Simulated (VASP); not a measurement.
# PtSe2: single point with PBE

PtSe2, a sheet with vacuum:

```
Se Pt
1.0
     3.74831    0.00000    0.00000
    -1.87415    3.24613    0.00000
     0.00000    0.00000   29.04000
Se Pt
2 1
Direct
  0.33333 0.66667 0.24112
  0.66667 0.33333 0.33119
  0.00000 0.00000 0.28616
```

```json
{"Program": "VASP 6.6.1", "Task": "single point", "Functional": "PBE", "Potentials or basis": "VASP PAW PBE potentials, release 64 (Se, Pt)", "Cutoff": "400 eV", "k mesh": "12 × 12 × 1", "Occupations": "gaussian, width 0.03 eV", "Spin": "no spin polarisation", "Dipole correction": "yes", "Further INCAR settings": "ALGO = Normal; EDIFF = 1e-06; NBANDS = 18; NELMDL = -8"}
```

The band gap on the k mesh is 1.39 eV (least direct gap 1.58 eV).

Levels at points of the mesh, in eV from the valence-band top:
| k point | band 9 | band 10 | band 11 | band 12 | band 13 | band 14 |
| --- | --- | --- | --- | --- | --- | --- |
| (0.00, 0.00, 0.00) | -0.55 | 0.00 | 0.00 | 2.95 | 2.95 | 4.52 |
| (0.50, 0.00, 0.00) | -1.91 | -1.79 | -1.33 | 2.38 | 2.71 | 4.71 |

It took 3.6 min on 1 thread of Intel Xeon 8481C, on a shared host, peak memory 0.33 GiB.

Caveat: spin-orbit coupling is left out, which moves the levels of the heavy elements.
